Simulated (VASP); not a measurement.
Input of a VASP 6.6.1 run:

The input INCAR:

```
SYSTEM = MgO
ALGO = Normal
EDIFF = 1E-6
ENCUT = 600
GGA = PS
GGA_COMPAT = .False.
ISIF = 2
ISMEAR = 0
LASPH = .True.
LCHARG = .True.
LELF = .True.
LREAL = .False.
LVHAR = .True.
LWAVE = .False.
NBANDS = 11
NELM = 120
PREC = Accurate
SIGMA = 0.02
```

KPOINTS

```
k-points
0
Gamma
  10 10 10
  0 0 0
```

The input POSCAR:

```
MgO
1.0
    0.0000000000      2.1070840251      2.1070840251
    2.1070840251      0.0000000000      2.1070840251
    2.1070840251      2.1070840251      0.0000000000
Mg O
1 1
Direct
    0.0000000000      0.0000000000      0.0000000000
    0.5000000000      0.5000000000      0.5000000000
```

Potentials or basis: VASP PAW PBE potentials, release 64 (Mg, O).

The run is started by

```console
$ cat potpaw_PBE.64/Mg/POTCAR potpaw_PBE.64/O/POTCAR > POTCAR
$ mpirun -np 1 vasp_std > vasp.out
```

**Question.** What does it give for the band gap on the k mesh?

**Answer.** 4.62 eV.

**Question.** Predict the pressure.

**Answer.** -0.7 GPa.

Caveat: the PAW data sets were made with another functional, which shifts forces and pressure a little.

**What was measured.**

From “Electronic structure of alkaline earth and post-transition metal oxides”, 2009, arxiv:0908.1581, for a bulk crystal of MgO: band gap 7.83 eV.

Against the measured gap of MgO, 7.83 eV (quoted in “Electronic structure of alkaline earth and post-transition metal oxides”, 2009, arxiv:0908.1581), the calculated 4.62 eV is off by -3.21 eV. The value is that of PBEsol, without temperature or zero-point motion. Semilocal functionals fall short of measured gaps as a rule.

Run time: the PBEsol single point behind this (2 atoms in its input) took 8.9 s of wall time on one MPI rank of Intel Xeon 8481C. The host was shared, so the time is rough.
